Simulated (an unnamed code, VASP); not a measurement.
ZnS in VASP and in the unnamed code

Contents of INCAR:

```
SYSTEM = ZnS
PREC = Accurate
ENCUT = 400
EDIFF = 1E-8
ISMEAR = -1
SIGMA = 0.01
LREAL = .FALSE.
LASPH = .TRUE.
NELM = 120
ALGO = Normal
ISIF = 2
LWAVE = .FALSE.
LCHARG = .FALSE.
GGA = PS
LEFG = .TRUE.
NBANDS = 16
GGA_COMPAT = .FALSE.
```

The input KPOINTS:

```
Automatic mesh
0
G
  8 8 8
  0 0 0
```

POSCAR

```
ZnS
1.0
    0.0000000000      2.7046500000      2.6235105000
    2.7046500000      0.0000000000      2.6235105000
    2.7046500000      2.7046500000      0.0000000000
Zn S
1 1
Direct
    0.0000000000      0.0000000000      0.0000000000
    0.7500000000      0.7500000000      0.7500000000
```

Input for the unnamed code:

```yaml
crystal:
  lattice:
    - [0.0, 2.70465, 2.6235105]
    - [2.70465, 0.0, 2.6235105]
    - [2.70465, 2.70465, 0.0]
  atoms:
    - { symbol: Zn, position: [0.0, 0.0, 0.0] }
    - { symbol: S, position: [0.75, 0.75, 0.75] }
kpoints:
  mp_grid: { grid: [8, 8, 8] }
scf:
  occupations: { method: fermi_dirac, width: 0.01 }
hamiltonian:
  xc: pbesol
  pseudopotentials: { kind: all_electron, datasets: crystal }
output:
  forces: true
  stress: true
  eigenvalues: true
  efg: { contact_densities: true }
```

Change from the starting cell: zz strain of -3 %, crystal datasets.

Alike in both runs: task electric field gradients; functional PBEsol; k mesh 8 × 8 × 8; occupations fermi-dirac, width 0.01 eV; no spin polarisation.

|  | VASP | unnamed code |
| --- | --- | --- |
| version | VASP 6.6.1 | unnamed code |
| potentials or method | VASP PAW PBE potentials, release 64 (Zn, S), cutoff 400 eV | all-electron PAW with datasets made for the crystal, scalar-relativistic |

|  | VASP | unnamed code | unnamed code less VASP |
| --- | --- | --- | --- |
| gap on the k mesh at the Fermi level (eV) | 2.02 | 2.02 | -0.003 |
| pressure (GPa) | 0.0 | 0.1 | +0.06 |
| traceless stress, the component that is largest in VASP (GPa) | 0.80 | 0.81 | +0.004 |
| size of Vzz on the site where it differs most (V/Å²) | 5.6 | 5.8 | +0.20 |

VASP's potentials were made for PBE, not for PBEsol. The unnamed code ran all-electron here, and VASP with PAW potentials.

Run times:

|  | VASP | unnamed code |
| --- | --- | --- |
| wall time | not given | 8.6 s |
| run on | 1 core | 1 thread |
| processor | Intel Xeon 8259CL | Arm Neoverse V2 |
| launch command | `mpirun -np 1 vasp_std > vasp.out` | `dft run input.yaml --threads 1 --pin off --max-ram 3072MiB --backend cpu --events-out ev --progress --plain --runs-dir out` |

Each time is that of a single run on a shared host, so it is rough. A run may also have computed things that aren't shown. The unnamed code was a development build.
